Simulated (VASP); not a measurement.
Set up this calculation in VASP 6.6.1, as the native input.

```yaml
Task: single point
Functional: PBE
Potentials_or_basis: VASP PAW PBE potentials, release 64 (P, B)
Cutoff: 420 eV
k_mesh: 4 × 4 × 3
Occupations: methfessel-paxton, width 0.15 eV
Spin: no spin polarisation
Dipole_correction: no
Further_INCAR_settings: ALGO = Normal; EDIFF = 1e-06; NBANDS = 16
```

The structure of BP lies in POSCAR:

```
BP
1.0
   -2.3068690000      0.0158280000      2.3375610000
    2.2905310000      0.0263090000      2.3212230000
    0.0104810000      4.6685660000      0.0421370000
P B
2 2
Direct
    0.0031969365      0.4618455900      0.1608885262
    0.5190248763      0.5023342084      0.5572293427
    0.5447276831      0.0124115378      0.7760131302
    0.0530751181     -0.0352552532      0.9605567229
```

These files were run (other wordings do the same):

INCAR

```
SYSTEM = BP
  PREC = Accurate
  ENCUT = 420
  EDIFF = 1E-6
  ISMEAR = 1
  SIGMA = 0.15
  LREAL = .FALSE.
  LASPH = .TRUE.
  NELM = 120
  ALGO = Normal
  ISIF = 2
  LWAVE = .FALSE.
  LCHARG = .FALSE.
  GGA = PE
  NBANDS = 16
  GGA_COMPAT = .FALSE.
```

KPOINTS

```
Automatic mesh
0
G
  4 4 3
  0 0 0
```

Potentials or basis: VASP PAW PBE potentials, release 64 (P, B).

Command:

```sh
$ cat potpaw_PBE.64/P/POTCAR potpaw_PBE.64/B/POTCAR > POTCAR
$ mpirun -np 1 vasp_std > vasp.out
```

It gave:

The pressure is -4.2 GPa. The largest force is 3.827 eV/Å and the band gap on the k mesh is zero (bands 8 and 9 overlap by 2.34 eV).

Caveat: the k points lie up to 0.48 Å⁻¹ apart, too coarse for converged energies and pressures of a metal; forces of over 1 eV/Å act on the atoms, so gaps and moduli don't describe the material at rest.

Wall time 7 s on 1 thread of Intel Xeon 8481C, on a shared host, peak memory 0.15 GiB.
